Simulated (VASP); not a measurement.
# TbGa2O3 (P2/m) in VASP: single point with PBE

Aim: the single point of TbGa2O3 with PBE.

Everything below comes from runs of VASP 6.6.1. Logs are shortened: lines on timing, memory, paths and dates and some standing lists are left out, and cuts for length are marked.

## Step 1: The cell of the first run

It takes space group P2/m (No. 10, monoclinic). The conventional cell has a = 4.643 Å, b = 7.057 Å, c = 5.764 Å, α = 90.00°, β = 104.45°, γ = 90.00°. Within 3.4 Å of Tb (site symmetry 2/m) lie 6 O at 2.32 to 3.37 Å and 4 Ga at 2.88 to 3.22 Å. Within 2.4 Å of Ga (site symmetry 2/m) lie 2 O at 1.75 Å and 2 Ga at 2.32 Å. Ga (site symmetry 2/m) has 2 Ga at 2.32 Å and 6 O at 2.88 to 2.90 Å and 2 Tb at 3.22 Å within 3.3 Å. Within 2.3 Å of O (site symmetry 2) lie 1 Ga at 1.75 Å. O (site symmetry 2/m) has 2 Tb at 2.32 Å and 4 Ga at 2.88 to 3.22 Å within 3.3 Å.

The cell was built from a structure type or drawn by symmetry, and may not be a known phase.

## Step 2: Single point, PBE

Contents of INCAR:

```
ALGO = Normal ; EDIFF = 1E-6
ENCUT = 600 ; GGA = PE
GGA_COMPAT = False ; ISIF = 2
ISMEAR = 0 ; LASPH = True
LCHARG = False ; LMAXMIX = 6
LREAL = False ; LWAVE = False
NBANDS = 36 ; NELM = 200
PREC = Accurate ; SIGMA = 0.2
```

Contents of KPOINTS:

```
k-points
0
Gamma
  4 3 4
```

Contents of POSCAR:

```
TbGa2O3
1.0
    5.7641149359      0.0000000000     -0.0222642219
    0.0000000000      7.0566838551      0.0000000000
   -1.1410114939      0.0000000000      4.5006051984
Tb Ga O
1 2 3
Direct
    0.0000000000      0.0000000000      0.0000000000
    0.5000000000      0.0000000000      0.0000000000
    0.5000000000      0.0000000000      0.5000000000
    0.5000000000      0.2474135661      0.0000000000
    0.5000000000      0.7525864339      0.0000000000
    0.0000000000      0.0000000000      0.5000000000
```

Potentials or basis: VASP PAW PBE potentials, release 64 (Tb_3, Ga_d, O), 4f in core.

The run is started by

```console
> cat potpaw_PBE.64/Tb_3/POTCAR potpaw_PBE.64/Ga_d/POTCAR potpaw_PBE.64/O/POTCAR > POTCAR
> mpirun -np 1 vasp_std > vasp.out
```

OUTCAR:

```text
EDIFF = 1E-6
   ENCUT = 600
   GGA = PE
   ISIF = 2
   ISMEAR = 0
   LASPH = True
   LREAL = False
   NELM = 200
   PREC = Accurate

 ion  position               nearest neighbor table
   1  0.000  0.000  0.000-   6 2.32   6 2.32   2 2.88   2 2.88   3 3.22   3 3.22
   2  0.500  0.000  0.000-   4 1.75   5 1.75   3 2.32   3 2.32   1 2.88   1 2.88
   3  0.500  0.000  0.500-   2 2.32   2 2.32   1 3.22   1 3.22
   4  0.500  0.247  0.000-   2 1.75
   5  0.500  0.753  0.000-   2 1.75
   6  0.000  0.000  0.500-   1 2.32   1 2.32

  LATTYP: Found a simple monoclinic cell.
 ALAT       =     4.6429898106
 B/A-ratio  =     1.5198577087
 C/A-ratio  =     1.2414754650
 COS(beta)  =    -0.2494915440

  Lattice vectors:

 A1 = (  -1.1410114939,   0.0000000000,   4.5006051984)
 A2 = (   0.0000000000,  -7.0566838551,   0.0000000000)
 A3 = (   5.7641149359,   0.0000000000,  -0.0222642219)

Analysis of symmetry for initial positions (statically):
=====================================================================
 Subroutine PRICEL returns:
 Original cell was already a primitive cell.

 Routine SETGRP: Setting up the symmetry group for a
 simple monoclinic supercell.

 Subroutine GETGRP returns: Found  4 space group operations
 (whereof  4 operations were pure point group operations)
 out of a pool of  4 trial point group operations.

The static configuration has the point symmetry C_2h.

Analysis of symmetry for dynamics (positions and initial velocities):
=====================================================================
 Subroutine PRICEL returns:
 Original cell was already a primitive cell.

 Routine SETGRP: Setting up the symmetry group for a
 simple monoclinic supercell.

 Subroutine GETGRP returns: Found  4 space group operations
 (whereof  4 operations were pure point group operations)
 out of a pool of  4 trial point group operations.

The dynamic configuration has the point symmetry C_2h.

 Subroutine INISYM returns: Found  4 space group operations
 (whereof  4 operations are pure point group operations),
 and found     1 'primitive' translations

----------------------------------------------------------------------------------------

                                     Primitive cell

  volume of cell :     182.8853

  direct lattice vectors                    reciprocal lattice vectors
     5.764114936  0.000000000 -0.022264222     0.173657226  0.000000000  0.044026277
     0.000000000  7.056683855  0.000000000     0.000000000  0.141709622  0.000000000
    -1.141011494  0.000000000  4.500605198     0.000859072  0.000000000  0.222410135

  length of vectors
     5.764157934  7.056683855  4.642989811     0.179151180  0.141709622  0.222411794

  position of ions in fractional coordinates (direct lattice)
     0.000000000  0.000000000  0.000000000
     0.500000000  0.000000000  0.000000000
     0.500000000  0.000000000  0.500000000
     0.500000000  0.247413566  0.000000000
     0.500000000  0.752586434  0.000000000
     1.000000000  0.000000000  0.500000000

  ion indices of the primitive-cell ions
   primitive index   ion index
                 1           1
                 2           2
                 3           3
                 4           4
                 5           5
                 6           6

----------------------------------------------------------------------------------------

 KPOINTS: k-points

Automatic generation of k-mesh.
 Grid dimensions read from file:
 generate k-points for:    4    3    4

 Generating k-lattice:

  Cartesian coordinates                     Fractional coordinates (reciprocal lattice)
     0.043414307  0.000000000  0.011006569     0.250000000  0.000000000 -0.000000000
     0.000000000  0.047236541  0.000000000     0.000000000  0.333333333  0.000000000
     0.000214768  0.000000000  0.055602534     0.000000000  0.000000000  0.250000000

  Length of vectors
     0.044787795  0.047236541  0.055602949

  Shift w.r.t. Gamma in fractional coordinates (k-lattice)
     0.000000000  0.000000000  0.000000000

 Subroutine IBZKPT returns following result:
 ===========================================

 Found     20 irreducible k-points:

 Following reciprocal coordinates:
            Coordinates               Weight
  0.000000  0.000000  0.000000      1.000000
  0.250000  0.000000  0.000000      2.000000
  0.500000  0.000000  0.000000      1.000000
  0.000000  0.333333  0.000000      2.000000
  0.250000  0.333333  0.000000      4.000000
  0.500000  0.333333  0.000000      2.000000
[... 12 lines left out ...]
  0.250000  0.333333  0.500000      4.000000
  0.500000  0.333333  0.500000      2.000000
   k-points           NKPTS =     20   k-points in BZ     NKDIM =     20   number of bands    NBANDS=     36
   number of dos      NEDOS =    301   number of ions     NIONS =      6
   total plane-waves  NPLWV = 107520
   dimension x,y,z NGX =    48 NGY =   56 NGZ =   40
   dimension x,y,z NGXF=    96 NGYF=  112 NGZF=   80
   ions per type =               1   2   3
   NGX,Y,Z   is equivalent  to a cutoff of  13.84, 13.19, 14.32 a.u.
   NGXF,Y,Z  is equivalent  to a cutoff of  27.69, 26.39, 28.64 a.u.
 SYSTEM =  unknown system
   PREC   = accura    normal or accurate (medium, high low for compatibility)
   ISTART =      0    job   : 0-new  1-cont  2-samecut
   ICHARG =      2    charge: 1-file 2-atom 10-const
   ISPIN  =      1    spin polarized calculation?
   LNONCOLLINEAR =      F non collinear calculations
   LSORBIT =      F    spin-orbit coupling
   LASPH  =      T    aspherical Exc in radial PAW
   ENCUT  =  600.0 eV  44.10 Ry    6.64 a.u.  11.51 14.09  9.27*2*pi/ulx,y,z
   NELM   =    200;   NELMIN=  2; NELMDL= -5     # of ELM steps
   EDIFF  = 0.1E-05   stopping-criterion for ELM
   LREAL  =      F    real-space projection
   EDIFFG = 0.1E-04   stopping-criterion for IOM
   NSW    =      0    number of steps for IOM
   IBRION =     -1    ionic relax: 0-MD 1-quasi-New 2-CG
   NFREE  =      0    steps in history (QN), initial steepest desc. (CG)
   ISIF   =      2    stress and relaxation
   ISYM   =      2    0-nonsym 1-usesym 2-fastsym
   POTIM  = 0.5000    time-step for ionic-motion
   TEBEG  =    0.0;   TEEND  =   0.0 temperature during run
   PSTRESS=    0.0 pullay stress
   NELECT =      53.0000    total number of electrons
   NUPDOWN=      -1.0000    fix difference up-down
   EMIN   =  10.00;   EMAX   =-10.00  energy-range for DOS
   EFERMI =   0.00;   METHOD = LEGACY
   ISMEAR =     0;   SIGMA  =   0.20  broadening in eV -4-tet -1-fermi 0-gaus
   EFERMI_NEDOS =   21; number of points for ismear=-14 and -15
   IALGO  =     38    algorithm
   IMIX   =      4    mixing-type and parameters
     AMIX     =   0.40;   BMIX     =  1.00
     AMIX_MAG =   1.60;   BMIX_MAG =  1.00
  volume/ion in A,a.u.               =      30.48       205.70
  Fermi-wavevector in a.u.,A,eV,Ry     =   1.083363  2.047259 15.968814  1.173675
  Thomas-Fermi vector in A             =   2.219427
   LORBIT       =      0    0 simple, 1 ext, 2 COOP (PROOUT), +10 PAW based schemes
   GGA     = PE    functional components
   LHFCALC =     F    Hartree Fock is set to
   AEXX    =    0.0000 exact exchange contribution
   IVDW    =     0    specifies the selected vdW correction
   LEPSILON=     F    determine dielectric tensor
   LRPA    =     F    only Hartree local field effects (RPA)
 non-spin polarized calculation
 Gauss-broadening in eV      SIGMA  =   0.20
  energy-cutoff  :      600.00
  volume of cell :      182.89
 maximum number of plane-waves:      6127
 NGX is ok and might be reduce to    48
   NGX = 23   NGY = 29   NGZ = 19

 number of electron      53.0000009 magnetization

 Free energy of the ion-electron system (eV)
  ---------------------------------------------------
  ext. energy  EPLUGINS =         0.00000000
  ---------------------------------------------------
  free energy    TOTEN  =       -28.77539106 eV

  energy without entropy =      -28.72729107  energy(sigma->0) =      -28.75134106

 E-fermi :  -0.4516     XC(G=0):  -6.6080

 val. band max:       -0.4670693238   @ k =   0.0000   0.0000   0.2500
 cond. band min:      -0.4142101376   @ k =   0.2500   0.3333   0.5000
 fundamental gap:      0.0528591862
 Fermi energy:        -0.4516450159

 k-point     1 :       0.0000    0.0000    0.0000
  band No.  band energies     occupation
      1     -24.4273      2.00000
      2     -24.3003      2.00000
      3     -23.8336      2.00000
      4     -18.9707      2.00000
      5     -17.8163      2.00000
      6     -17.4564      2.00000
[... 28 lines left out ...]
     35       4.7227      0.00000
     36       5.2430      0.00000

 k-point     2 :       0.2500    0.0000    0.0000
  band No.  band energies     occupation
      1     -24.4271      2.00000
      2     -24.3096      2.00000
      3     -23.8343      2.00000
      4     -18.9646      2.00000
      5     -17.8185      2.00000
      6     -17.4467      2.00000
[... 28 lines left out ...]
     35       4.2035      0.00000
     36       5.1085      0.00000

 k-point     3 :       0.5000    0.0000    0.0000
  band No.  band energies     occupation
      1     -24.4269      2.00000
      2     -24.3189      2.00000
      3     -23.8350      2.00000
      4     -18.9586      2.00000
      5     -17.8207      2.00000
      6     -17.4368      2.00000
[... 28 lines left out ...]
     35       4.6729      0.00000
     36       5.2991      0.00000
[... 586 lines left out ...]
 k-point    19 :       0.2500    0.3333    0.5000
  band No.  band energies     occupation
      1     -24.4241      2.00000
      2     -24.3085      2.00000
      3     -24.0410      2.00000
      4     -18.9428      2.00000
      5     -17.8441      2.00000
      6     -16.7462      2.00000
[... 28 lines left out ...]
     35       4.8576      0.00000
     36       5.5686      0.00000

 k-point    20 :       0.5000    0.3333    0.5000
  band No.  band energies     occupation
      1     -24.4239      2.00000
      2     -24.3161      2.00000
      3     -24.0405      2.00000
      4     -18.9380      2.00000
      5     -17.8463      2.00000
      6     -16.7364      2.00000
[... 28 lines left out ...]
     35       5.2786      0.00000
     36       6.1182      0.00000

------------------------ aborting loop because EDIFF is reached ----------------------------------------

  FORCE on cell =-STRESS in cart. coord.  units (eV):
  Direction    XX          YY          ZZ          XY          YZ          ZX
  --------------------------------------------------------------------------------------
  -------------------------------------------------------------------------------------
  Total       -0.0800649      0.5252960      0.2595530      0.0000000      0.0000000     -0.0369692
  in kB       -0.7014132      4.6018869      2.2738300      0.0000000      0.0000000     -0.3238711
  external PRESSURE =       2.0581012 kB  Pullay stress =       0.0000000 kB

 VOLUME and BASIS-vectors are now :
 -----------------------------------------------------------------------------
  energy-cutoff  :      600.00
  volume of cell :      182.89
      direct lattice vectors                 reciprocal lattice vectors
     5.764114936  0.000000000 -0.022264222     0.173657226  0.000000000  0.044026277
     0.000000000  7.056683855  0.000000000     0.000000000  0.141709622  0.000000000
    -1.141011494  0.000000000  4.500605198     0.000859072  0.000000000  0.222410135

 POSITION                                       TOTAL-FORCE (eV/Angst)
 -----------------------------------------------------------------------------------
      0.00000      0.00000      0.00000         0.000000      0.000000     -0.000000
      2.88206      0.00000     -0.01113         0.000000      0.000000     -0.000000
      2.31155      0.00000      2.23917         0.000000      0.000000     -0.000000
      2.88206      1.74592     -0.01113        -0.000000      0.104928      0.000000
      2.88206      5.31076     -0.01113         0.000000     -0.104928     -0.000000
     -0.57051      0.00000      2.25030         0.000000      0.000000     -0.000000
 -----------------------------------------------------------------------------------
    total drift:                               -0.000000      0.000000      0.000000

  FREE ENERGIE OF THE ION-ELECTRON SYSTEM (eV)
  ---------------------------------------------------
  free  energy   TOTEN  =       -28.7753910560 eV

  energy  without entropy=      -28.7272910676  energy(sigma->0) =      -28.75134106
```

Run time: 89 s. Hardware: 1 thread of Intel Xeon 6975P-C (Granite Rapids), shared host; peak memory 0.42 GiB.

What came out:

| Property | Result |
| --- | --- |
| Free energy | -28.7754 eV |
| Pressure | 0.2 GPa |
| Largest force | 0.105 eV/Å |
| Band gap on the k mesh | zero (an odd number of electrons rules out a gap without spin polarisation) |

Forces on the atoms (eV/Å):
```
Tb   0.000  0.000  0.000
Ga   0.000  0.000  0.000
Ga   0.000  0.000  0.000
O    0.000  0.105  0.000
O    0.000 -0.105  0.000
O    0.000  0.000  0.000
```

Levels at points of the mesh, in eV from the Fermi level:
```
           k point  band 22  band 23  band 24  band 25  band 26  band 27  band 28  band 29  band 30  band 31
(0.00, 0.00, 0.00)    -2.32    -2.28    -2.10    -1.89    -1.88     0.65     1.01     1.46     2.11     2.18
(0.50, 0.00, 0.00)    -2.38    -2.09    -1.96    -1.68    -1.48    -0.52     0.72     0.94     1.28     2.12
(0.00, 0.00, 0.50)    -2.95    -2.88    -2.42    -1.89    -1.28    -0.32     1.74     2.13     2.31     2.96
(0.50, 0.00, 0.50)    -2.58    -2.42    -2.20    -2.03    -1.07     0.54     0.75     1.41     1.76     2.12
```

Caveat: spin-orbit coupling is left out, which moves the levels of the heavy elements; the 4f electrons are frozen in the core, so they carry no moment and show no levels; an odd number of electrons without spin polarisation forces a metal; a magnetic or distorted state may lie lower; the run has no spin polarisation.
